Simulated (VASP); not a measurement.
Here is a VASP 6.6.1 calculation.

The input INCAR:

```
PREC = Accurate
ENCUT = 520
EDIFF = 1E-6
ISMEAR = -1
SIGMA = 0.1
LREAL = False
LASPH = True
NELM = 80
ALGO = Normal
ISIF = 2
LWAVE = False
LCHARG = False
GGA = RE
NBANDS = 19
```

The input KPOINTS:

```
Automatic mesh
0
Gamma
  12 12 17
```

File POSCAR:

```
Fe
1.0
    3.8786827639      0.0000000000      0.0000000000
   -1.9393413819      3.3590378067      0.0000000000
    0.0000000000      0.0000000000      2.4378897406
Fe
3
Direct
    0.0000000000      0.0000000000      0.0000000000
    0.3333333333      0.6666666667      0.5000000000
    0.6666666667      0.3333333333      0.5000000000
```

Potentials or basis: VASP PAW PBE potentials, release 64 (Fe).

Run with:

```console
$ cat potpaw_PBE.64/Fe/POTCAR > POTCAR
$ mpirun -np 1 vasp_std > vasp.out
```

Question: Estimate the pressure.

Answer: -0.5 GPa.

Question: Estimate the band gap on the k mesh.

Answer: Zero (bands 12 and 13 overlap by 1.39 eV).

Stress tensor (GPa, compression positive):
```
-0.41  0.00  0.00
 0.00 -0.41  0.00
 0.00  0.00 -0.57
```

Caveat: the PAW data sets were made with another functional, which shifts forces and pressure a little; the run has no spin polarisation. Spin polarisation is off, so any magnetic state and its effect on volume and gap are missing.

The revPBE single point behind this (3 atoms in its input) took 2 min on one MPI rank of Intel Xeon 8259CL. The host was shared with other jobs.
